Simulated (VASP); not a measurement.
SbSe5:

```xyz
6
Lattice="0.0000 4.3781 4.3781 4.3781 0.0000 4.3781 4.3781 4.3781 0.0000" Properties=species:S:1:pos:R:3 pbc="T T T"
Sb    4.3781    4.3781    4.3781
Se    5.7743    5.7743    5.7743
Se    2.9818    2.9818    5.7743
Se    2.9818    5.7743    2.9818
Se    5.7743    2.9818    2.9818
Se    0.0000    0.0000    0.0000
```

The cell was generated, and may not be a known phase.

- Program: VASP 6.6.1
- Task: relaxation of cell and atoms
- Functional: PBE
- Potentials or basis: VASP PAW PBE potentials, release 64 (Sb, Se)
- Cutoff: 500 eV
- k mesh: 3 × 3 × 3
- Occupations: gaussian, width 0.2 eV
- Spin: no spin polarisation

At the start: pressure 30.1 GPa; volume 27.97 Å³/atom.

**Question.** Where does the relaxation end?

**Answer.** Over 9 steps the energy falls by 1100.7 meV/atom and the volume is 41.32 Å³/atom (+47.7 %); space group F-43m (No. 216, to 0.1 Å) before and after.

Step by step:
| step | energy change (eV) | largest force (eV/Å) | pressure (GPa) | volume (Å³) |
| --- | --- | --- | --- | --- |
| 1 | 0.0000 | 8.3911 | 30.15 | 167.83 |
| 2 | -5.5024 | 0.2789 | -1.49 | 330.89 |
| 3 | -6.3553 | 1.1799 | 2.27 | 238.42 |
| 4 | -6.3157 | 1.2304 | 0.91 | 254.67 |
| 5 | -6.3536 | 1.2260 | 1.63 | 245.30 |
| 6 | -6.5333 | 0.3514 | -0.74 | 261.39 |
| 7 | -6.5334 | 0.3690 | -0.69 | 260.92 |
| 8 | -6.5761 | 0.2698 | -0.41 | 255.99 |
| 9 | -6.6041 | 0.0625 | 0.23 | 247.94 |

Final structure:
```cif
data_structure
_symmetry_space_group_name_H-M 'P 1'
_symmetry_Int_Tables_number 1
_cell_length_a 7.0516
_cell_length_b 7.0516
_cell_length_c 7.0516
_cell_angle_alpha 60.000
_cell_angle_beta 60.000
_cell_angle_gamma 60.000
_cell_volume 247.94
loop_
_atom_site_label
_atom_site_type_symbol
_atom_site_fract_x
_atom_site_fract_y
_atom_site_fract_z
_atom_site_occupancy
Sb1 Sb 0.50000 0.50000 0.50000 1
Se1 Se 0.64841 0.64841 0.64841 1
Se2 Se 0.64841 0.64841 0.05478 1
Se3 Se 0.64841 0.05478 0.64841 1
Se4 Se 0.05478 0.64841 0.64841 1
Se5 Se 0.00000 0.00000 0.00000 1
```

Caveat: the k points lie up to 0.36 Å⁻¹ apart in the final cell, too coarse for converged energies and pressures of a metal; the volume moved by over 15 % at a fixed basis, so the end points are rough; the highest band is partly filled, so the run has too few bands; an odd number of electrons without spin polarisation forces a metal; a magnetic or distorted state may lie lower; the relaxation stopped at a loose force limit of 0.08 eV/Å, so its end isn't a converged minimum.

Cost: the PBE cell relaxation behind this (6 atoms in its input) took 7.9 min (wall time) on one MPI rank of Intel Xeon 8481C. Command: `mpirun -np 1 vasp_std > vasp.out`. The host was shared with other jobs.
